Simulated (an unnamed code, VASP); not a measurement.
## Na in VASP and in the unnamed code

File INCAR:

```
SYSTEM = Na
ALGO = Fast
EDIFF = 1E-6
ENCUT = 520
GGA = PS
ISIF = 2
ISMEAR = 0
LASPH = .TRUE.
LCHARG = .FALSE.
LREAL = .FALSE.
LWAVE = .FALSE.
NBANDS = 10
NELM = 60
PREC = Accurate
SIGMA = 0.15
```

Contents of KPOINTS:

```
k-points
0
G
  16 16 16
  0 0 0
```

POSCAR

```
Na
1.0
   -1.8325000000      1.8325000000      2.5250000000
    1.8325000000     -1.8325000000      2.5250000000
    1.8325000000      1.8325000000     -2.5250000000
Na
1
Direct
    0.0000000000      0.0000000000      0.0000000000
```

Input for the unnamed code:

```yaml
crystal:
  lattice:
    - [-1.8325, 1.8325, 2.525]
    - [1.8325, -1.8325, 2.525]
    - [1.8325, 1.8325, -2.525]
  atoms:
    - { symbol: Na, position: [0.0, 0.0, 0.0] }
basis:
  ecutwfc: 520.0
kpoints:
  mp_grid: { grid: [16, 16, 16] }
hamiltonian:
  xc: pbesol
scf:
  occupations: { method: gaussian, width: 0.15 }
output:
  forces: true
  stress: true
  eigenvalues: true
```

Alike in both runs: task single point; functional PBEsol; k mesh 16 × 16 × 16; occupations gaussian, width 0.15 eV; no spin polarisation.

```csv
,VASP,unnamed code
version,VASP 6.6.1,unnamed code
potentials or method,"VASP PAW PBE potentials, release 64 (Na_pv)","scalar-relativistic, plane waves, PAW"
plane-wave cutoff (eV),520,520
valence electrons in the cell,7,9
```

The unnamed code gave:

```
gap on the k mesh at the Fermi level (eV) : none
pressure (GPa)                            : 0.6
```

Q: What did VASP give for the same quantities?

A: gap on the k mesh at the Fermi level (eV): none; pressure (GPa): 0.7.

VASP's potentials were made for PBE, not for PBEsol. A gap of «none» marks a metal or a gap that the smearing closes. VASP's potentials hold 7 valence electrons a cell and the unnamed code's 9, so a difference there can come from the potentials and not from the codes.

Time and hardware:

- unnamed code: 6.6 s of wall time on 1 thread of an Arm Neoverse V1, started by `dft run input.yaml --threads 1 --pin off --max-ram 2048MiB --backend cpu --events-out ev --progress --plain --runs-dir out`.

Each time is that of a single run on a host shared with other jobs, which can slow it. A time includes anything else that the run computed. The unnamed code was a development build.
